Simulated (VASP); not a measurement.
# Mn (Pm-3m) in VASP: further runs, part 2 of 2

VASP 6.6.1. Earlier steps stand in the parts before.

## 4. Electric field gradients, PBE, collinear spin, ferromagnetic start (volume scaled by 1.06)

The input, INCAR:

```
SYSTEM = Mn
PREC = Accurate ; ENCUT = 520
EDIFF = 1E-8 ; ISMEAR = -1
SIGMA = 0.05 ; LREAL = .False.
LASPH = .True. ; NELM = 150
ALGO = Normal ; ISIF = 2
LWAVE = .False. ; LCHARG = .False.
ISPIN = 2 ; MAGMOM = 4
LORBIT = 11 ; LMAXMIX = 4
GGA = PE ; LEFG = .True.
NBANDS = 16
```

The input, KPOINTS:

```
regular mesh
0
Gamma
  14 14 14
  0 0 0
```

The input, POSCAR:

```
Mn
1.0
    2.3325505822      0.0000000000      0.0000000000
    0.0000000000      2.3325505822      0.0000000000
    0.0000000000      0.0000000000      2.3325505822
Mn
1
Direct
    0.0000000000      0.0000000000      0.0000000000
```

Potentials or basis: VASP PAW PBE potentials, release 64 (Mn_pv).

On the command line:

```sh
$ cat potpaw_PBE.64/Mn_pv/POTCAR > POTCAR
$ mpirun -np 1 vasp_std > vasp.out
```

OUTCAR:

```text
SYSTEM = Mn
   PREC = Accurate
   ENCUT = 520
   EDIFF = 1E-8
   ISMEAR = -1
   LREAL = .False.
   LASPH = .True.
   NELM = 150
   ISIF = 2
   ISPIN = 2
   LORBIT = 11
   GGA = PE

 ion  position               nearest neighbor table
   1  0.000  0.000  0.000-

  LATTYP: Found a simple cubic cell.
 ALAT       =     2.3325505822

  Lattice vectors:

 A1 = (   2.3325505822,   0.0000000000,   0.0000000000)
 A2 = (   0.0000000000,   2.3325505822,   0.0000000000)
 A3 = (   0.0000000000,   0.0000000000,   2.3325505822)

Analysis of symmetry for initial positions (statically):
=====================================================================
 Subroutine PRICEL returns:
 Original cell was already a primitive cell.

 Routine SETGRP: Setting up the symmetry group for a
 simple cubic supercell.

 Subroutine GETGRP returns: Found 48 space group operations
[... 9 lines left out ...]

 Routine SETGRP: Setting up the symmetry group for a
 simple cubic supercell.

 Subroutine GETGRP returns: Found 48 space group operations
 (whereof 48 operations were pure point group operations)
 out of a pool of 48 trial point group operations.

The dynamic configuration has the point symmetry O_h .

Analysis of structural, dynamic, and magnetic symmetry:
=====================================================================
 Subroutine PRICEL returns:
 Original cell was already a primitive cell.

 Routine SETGRP: Setting up the symmetry group for a
 simple cubic supercell.

 Subroutine GETGRP returns: Found 48 space group operations
 (whereof 48 operations were pure point group operations)
 out of a pool of 48 trial point group operations.

The overall configuration has the point symmetry O_h .

 Subroutine INISYM returns: Found 48 space group operations
[... 5 lines left out ...]
                                     Primitive cell

  volume of cell :      12.6909

  direct lattice vectors                    reciprocal lattice vectors
     2.332550582  0.000000000  0.000000000     0.428715247  0.000000000  0.000000000
     0.000000000  2.332550582  0.000000000     0.000000000  0.428715247  0.000000000
     0.000000000  0.000000000  2.332550582     0.000000000  0.000000000  0.428715247

  length of vectors
     2.332550582  2.332550582  2.332550582     0.428715247  0.428715247  0.428715247

  position of ions in fractional coordinates (direct lattice)
     0.000000000  0.000000000  0.000000000

  ion indices of the primitive-cell ions
   primitive index   ion index
                 1           1

----------------------------------------------------------------------------------------

 KPOINTS: regular mesh

Automatic generation of k-mesh.
 Grid dimensions read from file:
 generate k-points for:   14   14   14

 Generating k-lattice:

  Cartesian coordinates                     Fractional coordinates (reciprocal lattice)
     0.030622518  0.000000000  0.000000000     0.071428571  0.000000000  0.000000000
     0.000000000  0.030622518  0.000000000     0.000000000  0.071428571  0.000000000
     0.000000000  0.000000000  0.030622518     0.000000000  0.000000000  0.071428571
[... 70 lines left out ...]
   EMIN   =  10.00;   EMAX   =-10.00  energy-range for DOS
   EFERMI =   0.00;   METHOD = LEGACY
   ISMEAR =    -1;   SIGMA  =   0.05  broadening in eV -4-tet -1-fermi 0-gaus
   EFERMI_NEDOS =   21; number of points for ismear=-14 and -15
   IALGO  =     38    algorithm
   IMIX   =      4    mixing-type and parameters
     AMIX     =   0.40;   BMIX     =  1.00
     AMIX_MAG =   1.60;   BMIX_MAG =  1.00
  volume/ion in A,a.u.               =      12.69        85.64
  Fermi-wavevector in a.u.,A,eV,Ry     =   1.650282  3.118581 37.054532  2.723431
  Thomas-Fermi vector in A             =   2.739258
   LORBIT       =     11    0 simple, 1 ext, 2 COOP (PROOUT), +10 PAW based schemes
   GGA     = PE    functional components
   LHFCALC =     F    Hartree Fock is set to
   AEXX    =    0.0000 exact exchange contribution
   IVDW    =     0    specifies the selected vdW correction
   LEPSILON=     F    determine dielectric tensor
   LRPA    =     F    only Hartree local field effects (RPA)
 spin polarized calculation
  energy-cutoff  :      520.00
  volume of cell :       12.69
 maximum number of plane-waves:       360
 NGX is ok and might be reduce to    18
   NGX =  9   NGY =  9   NGZ =  9

 number of electron      12.9999967 magnetization       0.5739334

 Free energy of the ion-electron system (eV)
  ---------------------------------------------------
  ext. energy  EPLUGINS =         0.00000000
  ---------------------------------------------------
  free energy    TOTEN  =        -8.04855627 eV

  energy without entropy =       -8.03774873  energy(sigma->0) =       -8.04315250

 E-fermi :   8.6112     XC(G=0): -12.9180

 val. band max:        8.6075454085   @ k =   0.2857   0.0714   0.0714
 cond. band min:       8.6189217436   @ k =   0.2857   0.2143   0.2143
 fundamental gap:      0.0113763351
 Fermi energy:         8.6111852221

 spin component 1

 k-point     1 :       0.0000    0.0000    0.0000
  band No.  band energies     occupation
      1     -39.4140      1.00000
      2     -39.4140      1.00000
      3     -39.4140      1.00000
      4       0.9040      1.00000
      5       5.1323      1.00000
      6       5.1323      1.00000
[... 435 lines left out ...]
      5       5.9494      1.00000
      6       7.1625      1.00000
[... 8 lines left out ...]
     15      39.8442      0.00000
     16      41.3896      0.00000

 [... further k-points ...]

 spin component 2

 k-point     1 :       0.0000    0.0000    0.0000
  band No.  band energies     occupation
      1     -38.7671      1.00000
      2     -38.7671      1.00000
      3     -38.7671      1.00000
      4       0.9790      1.00000
      5       5.4055      1.00000
      6       5.4056      1.00000
[... 435 lines left out ...]
      5       6.2844      1.00000
      6       7.4821      1.00000
[... 8 lines left out ...]
     15      40.6930      0.00000
     16      41.5300      0.00000

 [... further k-points ...]
[... 5 lines left out ...]
  --------------------------------------------------------------------------------------
  -------------------------------------------------------------------------------------
  Total       -0.7983839     -0.7983839     -0.7983839      0.0000000     -0.0000000     -0.0000000
  in kB     -100.7927180   -100.7927180   -100.7927180      0.0000000     -0.0000000     -0.0000000
  external PRESSURE =    -100.7927180 kB  Pullay stress =       0.0000000 kB

 VOLUME and BASIS-vectors are now :
 -----------------------------------------------------------------------------
  energy-cutoff  :      520.00
  volume of cell :       12.69
      direct lattice vectors                 reciprocal lattice vectors
     2.332550582  0.000000000  0.000000000     0.428715247  0.000000000  0.000000000
     0.000000000  2.332550582  0.000000000     0.000000000  0.428715247  0.000000000
     0.000000000  0.000000000  2.332550582     0.000000000  0.000000000  0.428715247

 POSITION                                       TOTAL-FORCE (eV/Angst)
 -----------------------------------------------------------------------------------
      0.00000      0.00000      0.00000         0.000000      0.000000      0.000000
 -----------------------------------------------------------------------------------
    total drift:                                0.000000      0.000000      0.000000

  FREE ENERGIE OF THE ION-ELECTRON SYSTEM (eV)
  ---------------------------------------------------
  free  energy   TOTEN  =        -8.0485562651 eV

  energy  without entropy=       -8.0377487285  energy(sigma->0) =       -8.04315250

 Electric field gradients (V/A^2)
---------------------------------------------------------------------
 ion       V_xx      V_yy      V_zz      V_xy      V_xz      V_yz
---------------------------------------------------------------------
   1      -0.000    -0.000     0.000     0.000    -0.000     0.000
---------------------------------------------------------------------

 Electric field gradients after diagonalization (V/A^2)
 (convention: |V_zz| > |V_xx| > |V_yy|)
----------------------------------------------------------------------
 ion       V_xx      V_yy      V_zz     asymmetry (V_yy - V_xx)/ V_zz
----------------------------------------------------------------------
   1      -0.000    -0.000     0.000       0.546
----------------------------------------------------------------------

           NMR quadrupolar parameters

 Cq : quadrupolar parameter    Cq=e*Q*V_zz/h
 eta: asymmetry parameters     (V_yy - V_xx)/ V_zz
 Q  : nuclear electric quadrupole moment in mb (millibarn)
----------------------------------------------------------------------
 ion       Cq(MHz)       eta       Q (mb)
----------------------------------------------------------------------
   1       0.000       0.546       1.000
----------------------------------------------------------------------

 total charge

# of ion       s       p       d       tot
------------------------------------------
    1        0.404   6.281   5.208  11.893

 magnetization (x)

# of ion       s       p       d       tot
------------------------------------------
    1       -0.002  -0.008   0.585   0.575
```

OSZICAR:

```text
N       E                     dE             d eps       ncg     rms          rms(c)
DAV:   1     0.887164954680E+02    0.88716E+02   -0.71748E+03  7824   0.102E+03
DAV:   2    -0.579058386868E+01   -0.94507E+02   -0.89061E+02  8312   0.269E+02
DAV:   3    -0.784266023713E+01   -0.20521E+01   -0.20465E+01  9328   0.428E+01
DAV:   4    -0.785133104578E+01   -0.86708E-02   -0.86704E-02  9296   0.274E+00
[... 11 lines left out ...]
DAV:  16    -0.804855591134E+01   -0.32091E-05   -0.56664E-06  9824   0.219E-02    0.274E-03
DAV:  17    -0.804855626095E+01   -0.34961E-06   -0.51997E-07  8824   0.581E-03    0.138E-03
DAV:  18    -0.804855624932E+01    0.11632E-07   -0.29439E-08  9112   0.202E-03    0.154E-03
DAV:  19    -0.804855626204E+01   -0.12725E-07   -0.29382E-08  7928   0.158E-03    0.164E-04
DAV:  20    -0.804855626511E+01   -0.30616E-08   -0.97035E-10  4256   0.296E-04
   1 F= -.80485563E+01 E0= -.80431525E+01  d E =-.108075E-01  mag=     0.5740
```

stdout:

```text
POSCAR found type information on POSCAR Mn
 POSCAR found :  1 types and       1 ions
 scaLAPACK will be used
 LDA part: xc-table for (Slater+PW92), standard interpolation
 POSCAR, INCAR and KPOINTS ok, starting setup
 FFT: planning ... GRIDC
 FFT: planning ... GRID_SOFT
 FFT: planning ... GRID
 WAVECAR not read
 entering main loop
ion   1
```

Wall time 24 s (1 thread of Intel Xeon 6975P-C (Granite Rapids), shared host); peak memory 0.15 GiB.

Results:

```yaml
Free_energy: -8.0486 eV
Pressure: -10.1 GPa
Net_moment: 0.57 μB per cell
Site_moments: Mn +0.57 μB
Valence_electrons_inside_the_program's_atomic_spheres: Mn 11.89
```

Levels at points of the mesh, in eV from the Fermi level:
Spin up:
```csv
k point,band 3,band 4,band 5,band 6,band 7,band 8,band 9,band 10,band 11,band 12
"(0.00, 0.00, 0.00)",-48.03,-7.71,-3.48,-3.48,1.15,1.15,1.15,19.50,19.50,19.50
"(0.50, 0.00, 0.00)",-47.96,-3.54,-2.83,-0.97,-0.47,-0.47,1.29,5.98,21.96,25.87
"(0.50, 0.50, 0.00)",-47.90,-4.68,-2.23,-0.13,-0.13,2.46,5.71,5.71,12.09,14.32
"(0.50, 0.50, 0.50)",-48.55,-3.33,-3.33,-3.33,2.55,2.55,11.94,13.19,13.19,13.19
```
Spin down:
```csv
k point,band 3,band 4,band 5,band 6,band 7,band 8,band 9,band 10
"(0.00, 0.00, 0.00)",-47.38,-7.63,-3.21,-3.21,1.95,1.95,1.95,19.68
"(0.50, 0.00, 0.00)",-47.32,-3.33,-2.54,-0.94,0.27,0.27,2.10,6.28
"(0.50, 0.50, 0.00)",-47.26,-4.22,-1.94,0.63,0.63,2.84,5.81,5.81
"(0.50, 0.50, 0.50)",-47.91,-2.75,-2.75,-2.75,2.93,2.93,11.85,13.35
```

Caveat: without QUAD_EFG the Cq values of the log hold for a quadrupole moment of 1 mb, not for the nuclei; the moment fell far below its start of 4 μB, so a state of higher moment may lie lower in energy.
